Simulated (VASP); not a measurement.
# WC (P-6m2) in VASP: a series of runs

WC is run at these levels: PBEsol; tasks: single point, relaxation of cell and atoms.

Program: VASP 6.6.1. These are calculated values, not measurements. Logs are shortened: lines on timing, memory, paths and dates and some standing lists are left out, and cuts for length are marked.

## (1) The cell of the first run

Symmetry: P-6m2, No. 187, hexagonal system. The conventional cell has a = 2.899 Å, b = 2.899 Å, c = 2.827 Å, α = 90.00°, β = 90.00°, γ = 120.00°. W (site symmetry -6m2) has 6 C at 2.19 Å and 8 W at 2.83 to 2.90 Å within 2.9 Å. Within 2.9 Å of C (site symmetry -6m2) lie 6 W at 2.19 Å and 8 C at 2.83 to 2.90 Å.

## (2) Single point, PBEsol

INCAR

```
  ALGO = Normal
  EDIFF = 1E-7
  ENCUT = 520
  GGA = PS
  ISIF = 2
  ISMEAR = -1
  LASPH = T
  LCHARG = F
  LREAL = F
  LWAVE = F
  NBANDS = 16
  NELM = 80
  PREC = Accurate
  SIGMA = 0.08
```

KPOINTS

```
k-points
0
Gamma
  18 18 16
```

POSCAR

```
WC
1.0
    2.8988145963      0.0000000000      0.0000000000
   -1.4494072982      2.5104470813      0.0000000000
    0.0000000000      0.0000000000      2.8272988698
W C
1 1
Direct
    0.0000000000      0.0000000000      0.0000000000
    0.6666666667      0.3333333333      0.5000000000
```

Potentials or basis: VASP PAW PBE potentials, release 64 (W_sv, C).

On the command line:

```
$ cat potpaw_PBE.64/W_sv/POTCAR potpaw_PBE.64/C/POTCAR > POTCAR
$ mpirun -np 1 vasp_std > vasp.out
```

OUTCAR:

```text
EDIFF = 1E-7
   ENCUT = 520
   GGA = PS
   ISIF = 2
   ISMEAR = -1
   LASPH = T
   LREAL = F
   NELM = 80
   PREC = Accurate

 ion  position               nearest neighbor table
   1  0.000  0.000  0.000-   2 2.19   2 2.19   2 2.19   2 2.19   2 2.19   2 2.19
   2  0.667  0.333  0.500-   1 2.19   1 2.19   1 2.19   1 2.19   1 2.19   1 2.19

  LATTYP: Found a hexagonal cell.
 ALAT       =     2.8988145963
 C/A-ratio  =     0.9753293203

  Lattice vectors:

 A1 = (   2.8988145963,   0.0000000000,   0.0000000000)
 A2 = (  -1.4494072982,   2.5104470813,   0.0000000000)
 A3 = (   0.0000000000,   0.0000000000,   2.8272988698)

Analysis of symmetry for initial positions (statically):
=====================================================================
 Subroutine PRICEL returns:
 Original cell was already a primitive cell.

 Routine SETGRP: Setting up the symmetry group for a
 hexagonal supercell.

 Subroutine GETGRP returns: Found 12 space group operations
 (whereof 12 operations were pure point group operations)
 out of a pool of 24 trial point group operations.

The static configuration has the point symmetry D_3h.

Analysis of symmetry for dynamics (positions and initial velocities):
=====================================================================
 Subroutine PRICEL returns:
 Original cell was already a primitive cell.

 Routine SETGRP: Setting up the symmetry group for a
 hexagonal supercell.

 Subroutine GETGRP returns: Found 12 space group operations
 (whereof 12 operations were pure point group operations)
 out of a pool of 24 trial point group operations.

The dynamic configuration has the point symmetry D_3h.

 Subroutine INISYM returns: Found 12 space group operations
 (whereof 12 operations are pure point group operations),
 and found     1 'primitive' translations

----------------------------------------------------------------------------------------

                                     Primitive cell

  volume of cell :      20.5752

  direct lattice vectors                    reciprocal lattice vectors
     2.898814596  0.000000000  0.000000000     0.344968596  0.199167711  0.000000000
    -1.449407298  2.510447081  0.000000000     0.000000000  0.398335423  0.000000000
     0.000000000  0.000000000  2.827298870     0.000000000  0.000000000  0.353694479

  length of vectors
     2.898814596  2.898814596  2.827298870     0.398335423  0.398335423  0.353694479

  position of ions in fractional coordinates (direct lattice)
     0.000000000  0.000000000  0.000000000
     0.666666667  0.333333333  0.500000000

  ion indices of the primitive-cell ions
   primitive index   ion index
                 1           1
                 2           2

----------------------------------------------------------------------------------------

 KPOINTS: k-points

Automatic generation of k-mesh.
 Grid dimensions read from file:
 generate k-points for:   18   18   16

 Generating k-lattice:

  Cartesian coordinates                     Fractional coordinates (reciprocal lattice)
     0.019164922  0.011064873  0.000000000     0.055555556  0.000000000  0.000000000
     0.000000000  0.022129746  0.000000000     0.000000000  0.055555556  0.000000000
     0.000000000  0.000000000  0.022105905     0.000000000  0.000000000  0.062500000

  Length of vectors
     0.022129746  0.022129746  0.022105905

  Shift w.r.t. Gamma in fractional coordinates (k-lattice)
     0.000000000  0.000000000  0.000000000

 Subroutine IBZKPT returns following result:
 ===========================================

 Found    333 irreducible k-points:

 Following reciprocal coordinates:
            Coordinates               Weight
  0.000000  0.000000  0.000000      1.000000
  0.055556  0.000000  0.000000      6.000000
  0.111111  0.000000  0.000000      6.000000
  0.166667 -0.000000  0.000000      6.000000
  0.222222 -0.000000  0.000000      6.000000
  0.277778 -0.000000  0.000000      6.000000
[... 16 lines left out ...]
  0.333333  0.111111  0.000000     12.000000
  0.388889  0.111111  0.000000     12.000000
 [... further k-points ...]
   k-points           NKPTS =    333   k-points in BZ     NKDIM =    333   number of bands    NBANDS=     16
   number of dos      NEDOS =    301   number of ions     NIONS =      2
   total plane-waves  NPLWV =  13824
   dimension x,y,z NGX =    24 NGY =   24 NGZ =   24
   dimension x,y,z NGXF=    48 NGYF=   48 NGZF=   48
   ions per type =               1   1
   NGX,Y,Z   is equivalent  to a cutoff of  13.76, 13.76, 14.11 a.u.
   NGXF,Y,Z  is equivalent  to a cutoff of  27.53, 27.53, 28.22 a.u.
 SYSTEM =  unknown system
   PREC   = accura    normal or accurate (medium, high low for compatibility)
   ISTART =      0    job   : 0-new  1-cont  2-samecut
   ICHARG =      2    charge: 1-file 2-atom 10-const
   ISPIN  =      1    spin polarized calculation?
   LNONCOLLINEAR =      F non collinear calculations
   LSORBIT =      F    spin-orbit coupling
   LASPH  =      T    aspherical Exc in radial PAW
   ENCUT  =  520.0 eV  38.22 Ry    6.18 a.u.   5.39  5.39  5.26*2*pi/ulx,y,z
   NELM   =     80;   NELMIN=  2; NELMDL= -5     # of ELM steps
   EDIFF  = 0.1E-06   stopping-criterion for ELM
   LREAL  =      F    real-space projection
   EDIFFG = 0.1E-05   stopping-criterion for IOM
   NSW    =      0    number of steps for IOM
   IBRION =     -1    ionic relax: 0-MD 1-quasi-New 2-CG
   NFREE  =      0    steps in history (QN), initial steepest desc. (CG)
   ISIF   =      2    stress and relaxation
   ISYM   =      2    0-nonsym 1-usesym 2-fastsym
   POTIM  = 0.5000    time-step for ionic-motion
   TEBEG  =    0.0;   TEEND  =   0.0 temperature during run
   PSTRESS=    0.0 pullay stress
   NELECT =      18.0000    total number of electrons
   NUPDOWN=      -1.0000    fix difference up-down
   EMIN   =  10.00;   EMAX   =-10.00  energy-range for DOS
   EFERMI =   0.00;   METHOD = LEGACY
   ISMEAR =    -1;   SIGMA  =   0.08  broadening in eV -4-tet -1-fermi 0-gaus
   EFERMI_NEDOS =   21; number of points for ismear=-14 and -15
   IALGO  =     38    algorithm
   IMIX   =      4    mixing-type and parameters
     AMIX     =   0.40;   BMIX     =  1.00
     AMIX_MAG =   1.60;   BMIX_MAG =  1.00
  volume/ion in A,a.u.               =      10.29        69.42
  Fermi-wavevector in a.u.,A,eV,Ry     =   1.565734  2.958808 33.354986  2.451522
  Thomas-Fermi vector in A             =   2.668166
   LORBIT       =      0    0 simple, 1 ext, 2 COOP (PROOUT), +10 PAW based schemes
   GGA     = PS    functional components
   LHFCALC =     F    Hartree Fock is set to
   AEXX    =    0.0000 exact exchange contribution
   IVDW    =     0    specifies the selected vdW correction
   LEPSILON=     F    determine dielectric tensor
   LRPA    =     F    only Hartree local field effects (RPA)
 non-spin polarized calculation
  energy-cutoff  :      520.00
  volume of cell :       20.58
 maximum number of plane-waves:       580
 NGX is ok and might be reduce to    24

 number of electron      18.0000001 magnetization

 Free energy of the ion-electron system (eV)
  ---------------------------------------------------
  ext. energy  EPLUGINS =         0.00000000
  ---------------------------------------------------
  free energy    TOTEN  =       -23.90268083 eV

  energy without entropy =      -23.89614962  energy(sigma->0) =      -23.89941522

 E-fermi :  11.0621     XC(G=0): -13.9752

 val. band max:       11.0602148337   @ k =   0.3333   0.3333   0.0625
 cond. band min:      11.0745785142   @ k =   0.4444  -0.0000   0.5000
 fundamental gap:      0.0143636806
 Fermi energy:        11.0621283901

 k-point     1 :       0.0000    0.0000    0.0000
  band No.  band energies     occupation
      1     -62.8612      2.00000
      2     -26.8469      2.00000
      3     -26.7424      2.00000
      4     -26.7424      2.00000
      5      -3.4393      2.00000
      6       6.6761      2.00000
[... 8 lines left out ...]
     15      25.4467      0.00000
     16      27.8327      0.00000

 k-point     2 :       0.0556    0.0000    0.0000
  band No.  band energies     occupation
      1     -62.8594      2.00000
      2     -26.8434      2.00000
      3     -26.7693      2.00000
      4     -26.7485      2.00000
      5      -3.3562      2.00000
      6       6.7072      2.00000
[... 8 lines left out ...]
     15      25.2509      0.00000
     16      28.0073      0.00000

 k-point     3 :       0.1111    0.0000    0.0000
  band No.  band energies     occupation
      1     -62.8541      2.00000
      2     -26.8464      2.00000
      3     -26.8335      2.00000
      4     -26.7659      2.00000
      5      -3.1134      2.00000
      6       6.6835      2.00000
[... 8 lines left out ...]
     15      24.9264      0.00000
     16      28.5108      0.00000

 k-point     4 :       0.1667   -0.0000    0.0000
  band No.  band energies     occupation
      1     -62.8460      2.00000
      2     -26.9628      2.00000
      3     -26.8182      2.00000
      4     -26.7925      2.00000
      5      -2.7302      2.00000
      6       6.3156      2.00000
[... 8 lines left out ...]
     15      24.7520      0.00000
     16      29.2871      0.00000
[... 324 lines left out ...]
 k-point    22 :       0.2778    0.1111    0.0000
  band No.  band energies     occupation
      1     -62.8129      2.00000
      2     -27.3800      2.00000
      3     -26.9420      2.00000
      4     -26.7551      2.00000
      5      -0.9070      2.00000
      6       4.7015      2.00000
[... 8 lines left out ...]
     15      26.2405      0.00000
     16      27.7149      0.00000

 k-point    23 :       0.3333    0.1111    0.0000
  band No.  band energies     occupation
      1     -62.8052      2.00000
      2     -27.4731      2.00000
      3     -26.9753      2.00000
      4     -26.7406      2.00000
      5      -0.3847      2.00000
      6       4.3602      2.00000
[... 8 lines left out ...]
     15      25.7851      0.00000
     16      27.9431      0.00000

 k-point    24 :       0.3889    0.1111    0.0000
  band No.  band energies     occupation
      1     -62.8002      2.00000
      2     -27.5332      2.00000
      3     -26.9970      2.00000
      4     -26.7310      2.00000
      5      -0.0031      2.00000
      6       4.1332      2.00000
[... 8 lines left out ...]
     15      24.9297      0.00000
     16      28.6522      0.00000

 [... further k-points ...]

------------------------ aborting loop because EDIFF is reached ----------------------------------------

  FORCE on cell =-STRESS in cart. coord.  units (eV):
  Direction    XX          YY          ZZ          XY          YZ          ZX
  --------------------------------------------------------------------------------------
  -------------------------------------------------------------------------------------
  Total        0.1493529      0.1493529      0.1940481     -0.0000000      0.0000000     -0.0000000
  in kB       11.6300327     11.6300327     15.1104307     -0.0000000      0.0000000     -0.0000000
  external PRESSURE =      12.7901654 kB  Pullay stress =       0.0000000 kB

 VOLUME and BASIS-vectors are now :
 -----------------------------------------------------------------------------
  energy-cutoff  :      520.00
  volume of cell :       20.58
      direct lattice vectors                 reciprocal lattice vectors
     2.898814596  0.000000000  0.000000000     0.344968596  0.199167711  0.000000000
    -1.449407298  2.510447081  0.000000000     0.000000000  0.398335423  0.000000000
     0.000000000  0.000000000  2.827298870     0.000000000  0.000000000  0.353694479

 POSITION                                       TOTAL-FORCE (eV/Angst)
 -----------------------------------------------------------------------------------
      0.00000      0.00000      0.00000         0.000000     -0.000000      0.000000
      1.44941      0.83682      1.41365        -0.000000      0.000000      0.000000
 -----------------------------------------------------------------------------------
    total drift:                                0.000000     -0.000000      0.000000

  FREE ENERGIE OF THE ION-ELECTRON SYSTEM (eV)
  ---------------------------------------------------
  free  energy   TOTEN  =       -23.9026808312 eV

  energy  without entropy=      -23.8961496160  energy(sigma->0) =      -23.89941522
```

Run time: 71 s. Hardware: 1 thread of AMD EPYC 7R13 (Zen 3), shared host; peak memory 0.2 GiB.

What came out:

- Free energy: -23.9027 eV
- Pressure: 1.3 GPa
- Band gap on the k mesh: zero (bands 9 and 10 overlap by 1.24 eV)

Caveat: the PAW data sets were made with another functional, which shifts forces and pressure a little; spin-orbit coupling is left out, which moves the levels of the heavy elements.

## (3) Single point, PBEsol

This run uses another cell than the first one, of 10.26 Å³/atom.

INCAR

```
SYSTEM = WC
  PREC = Accurate
  ENCUT = 520
  EDIFF = 1E-6
  ISMEAR = -1
  SIGMA = 0.08
  LREAL = .False.
  LASPH = .True.
  NELM = 100
  ALGO = Normal
  ISIF = 2
  LWAVE = .False.
  LCHARG = .True.
  GGA = PS
  LELF = .True.
  LVHAR = .True.
  NBANDS = 16
```

KPOINTS

```
Automatic mesh
0
Gamma
  18 18 16
  0 0 0
```

POSCAR

```
WC
1.0
    2.8962117350      0.0000000000      0.0000000000
   -1.4481058675      2.5081929372      0.0000000000
    0.0000000000      0.0000000000      2.8253775284
W C
1 1
Direct
    0.0000000000      0.0000000000      0.0000000000
    0.6666666667      0.3333333333      0.5000000000
```

Potentials or basis: VASP PAW PBE potentials, release 64 (W_sv, C).

On the command line:

```
$ cat potpaw_PBE.64/W_sv/POTCAR potpaw_PBE.64/C/POTCAR > POTCAR
$ mpirun -np 1 vasp_std > vasp.out
```

Run time: 72 s. Hardware: 1 thread of AMD EPYC 7R13 (Zen 3), shared host; peak memory 0.2 GiB.

The run converged. Its results:

```yaml
Free_energy: -23.9021 eV
Pressure: 2.3 GPa
Band_gap_on_the_k_mesh: zero (bands 9 and 10 overlap by 1.24 eV)
```

Stress tensor (GPa, compression positive):
```
2.17 0.00 0.00
0.00 2.17 0.00
0.00 0.00 2.52
```

Levels at points of the mesh, in eV from the Fermi level:
```
           k point  band 7  band 8  band 9  band 10  band 11  band 12
(0.00, 0.00, 0.00)   -3.39   -3.39    0.12     3.27     3.27     5.71
(0.50, 0.00, 0.00)   -3.67   -3.65   -0.45     2.36     4.59     4.97
(0.00, 0.00, 0.50)   -2.05   -2.05   -0.62    -0.62     3.74     4.55
(0.50, 0.00, 0.50)   -4.38   -4.21    0.31     4.50     5.41     6.76
```

Caveat: the PAW data sets were made with another functional, which shifts forces and pressure a little; spin-orbit coupling is left out, which moves the levels of the heavy elements.

## (4) Relaxation of cell and atoms, PBEsol, target pressure 1 GPa, at which the enthalpy is minimised

INCAR

```
SYSTEM = WC
PREC = Accurate
ENCUT = 600
EDIFF = 1E-7
ISMEAR = -1
SIGMA = 0.08
LREAL = .FALSE.
LASPH = .TRUE.
NELM = 60
ALGO = Normal
ISIF = 3
LWAVE = .FALSE.
LCHARG = .FALSE.
GGA = PS
IBRION = 2
NSW = 100
EDIFFG = -0.002
PSTRESS = 10.0
```

KPOINTS

```
Automatic mesh
0
G
  18 18 16
  0 0 0
```

POSCAR

```
WC
1.0
    2.8988145963      0.0000000000      0.0000000000
   -1.4494072982      2.5104470813      0.0000000000
    0.0000000000      0.0000000000      2.8272988698
W C
1 1
Direct
    0.0000000000      0.0000000000      0.0000000000
    0.6666666667      0.3333333333      0.5000000000
```

On the command line:

```
$ cat potpaw_PBE.64/W_sv/POTCAR potpaw_PBE.64/C/POTCAR > POTCAR
$ mpirun -np 1 vasp_std > vasp.out
```

Run time: 2.7 min. Hardware: 1 thread of AMD EPYC 7R13 (Zen 3), shared host; peak memory 0.22 GiB.

Results (log left out):

- Free energy: -23.9035 eV
- Relaxed volume: 10.29 Å³/atom
- Relaxed cell: a = 2.899 Å, b = 2.899 Å, c = 2.828 Å, α = 90.00°, β = 90.00°, γ = 120.00°
- Space group after relaxing (to 0.1 Å): P-6m2 (No. 187)
- Energy change on relaxing (the run minimises the enthalpy): -0.0 meV/atom
- Ionic steps: 5
- Pressure after relaxing: 1.0 GPa
- Band gap on the k mesh: zero (bands 9 and 10 overlap by 1.24 eV)

Final structure:
```
W C
1.0
     2.89886    0.00000    0.00000
    -1.44943    2.51049    0.00000
     0.00000    0.00000    2.82849
W C
1 1
Direct
  0.00000 0.00000 0.00000
  0.66667 0.33333 0.50000
```

Levels at points of the mesh, in eV from the Fermi level:
```csv
k point,band 7,band 8,band 9,band 10,band 11,band 12
"(0.00, 0.00, 0.00)",-3.37,-3.37,0.11,3.26,3.26,5.69
"(0.50, 0.00, 0.00)",-3.65,-3.63,-0.45,2.35,4.58,4.95
"(0.00, 0.00, 0.50)",-2.04,-2.04,-0.61,-0.61,3.72,4.54
"(0.50, 0.00, 0.50)",-4.37,-4.20,0.30,4.49,5.38,6.73
```

Caveat: the cell is relaxed towards a set pressure, so the run minimises the enthalpy, not the energy; the PAW data sets were made with another functional, which shifts forces and pressure a little; spin-orbit coupling is left out, which moves the levels of the heavy elements.

## (5) Summary

```csv
task,cell,cutoff (eV),gap on the mesh (eV),pressure (GPa)
single point,"a = 2.899, b = 2.899, c = 2.827 Å, angles 90.0, 90.0, 120.0°, 2 atoms",520,none,1.3
single point,"a = 2.896, b = 2.896, c = 2.825 Å, angles 90.0, 90.0, 120.0°, 2 atoms",520,none,2.3
relaxation of cell and atoms,"relaxed to 1 GPa from a = 2.899, b = 2.899, c = 2.827 Å, angles 90.0, 90.0, 120.0°, 2 atoms",600,none,1.0
```

Alike in all rows: level PBEsol; potentials or basis VASP PAW PBE potentials, release 64 (W_sv, C); no spin polarisation; k mesh 18 × 18 × 16; smearing fermi-dirac 0.08 eV.

Caveats: the PAW data sets were made with another functional, which shifts forces and pressure a little; spin-orbit coupling is left out, which moves the levels of the heavy elements; the cell is relaxed towards a set pressure, so the run minimises the enthalpy, not the energy (at least some runs).

Absolute energies hang on the potentials; compare differences alone.

The gap in the log of VASP goes by the Fermi energy; the results here count the filled bands.